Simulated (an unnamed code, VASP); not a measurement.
**Ti14PtN16: VASP beside the unnamed code**

```
CELL_PARAMETERS angstrom
-4.24674 4.24674 4.24674
4.24674 -4.24674 4.24674
4.24674 4.24674 -4.24674
ATOMIC_POSITIONS crystal
Pt 0.07017 0.13966 0.07019
Ti 0.99431 0.24861 0.75088
Ti 0.00437 0.50165 0.49810
Ti 0.00507 0.74178 0.24719
Ti 0.23750 0.98575 0.74912
Ti 0.25504 0.24854 0.49850
Ti 0.24724 0.74182 0.00513
Ti 0.49152 0.98232 0.49161
Ti 0.49850 0.24862 0.25515
Ti 0.49808 0.50160 0.00434
Ti 0.49536 0.74174 0.73750
Ti 0.74902 0.98570 0.23743
Ti 0.75085 0.24858 0.99434
Ti 0.75734 0.51388 0.75734
Ti 0.73750 0.74182 0.49537
N 0.99740 0.99403 0.49745
N 0.97613 0.25208 0.27683
N 0.99068 0.49534 0.99069
N 0.99394 0.73182 0.73872
N 0.25389 0.98589 0.25392
N 0.27680 0.25210 0.97616
N 0.24797 0.49515 0.74801
N 0.24864 0.75249 0.50462
N 0.49738 0.99401 0.99742
N 0.50077 0.24500 0.74500
N 0.50544 0.49533 0.50544
N 0.50461 0.75247 0.24869
N 0.73276 0.98588 0.73279
N 0.74500 0.24500 0.50080
N 0.74796 0.49514 0.24798
N 0.73871 0.73183 0.99392
```

Alike in both runs: functional PBE; k mesh 3 × 3 × 3; occupations methfessel-paxton of order 1, width 0.1 eV; no spin polarisation.

The unnamed code relaxed the structure, and its values are those at the end. VASP's run is a single point on that final structure, the one shown.

|  | VASP | unnamed code |
| --- | --- | --- |
| version | VASP 6.6.1 | unnamed code |
| potentials or method | VASP PAW PBE potentials, release 64 (Pt, Ti_sv, N), cutoff 520 eV | plane-wave PAW DFT |
| valence electrons in the cell | 258 | 266 |

```csv
,VASP,unnamed code,unnamed code less VASP
rms of the force components (eV/Å),0.012,0.002,-0.0096
```

With one functional, cell and mesh, what is left measures potentials, basis and numerics. VASP's potentials hold 258 valence electrons a cell and the unnamed code's 266, so a difference there can come from the potentials and not from the codes.

Neither program's run includes spin-orbit coupling.

Run times:

|  | VASP | unnamed code |
| --- | --- | --- |
| wall time | not given | 39 s |
| run on | 1 core | 2 threads |
| processor | Intel Xeon 8259CL | AMD EPYC 7R13 (Zen 3) |
| GPUs | none | 1 NVIDIA H100 GPU |
| launch command | `mpirun -np 1 vasp_std > vasp.out` | not recorded |

Each time is that of a single run on a shared host, so it is rough. The unnamed code's time covers its whole relaxation, of 11 steps. The unnamed code was a development build.
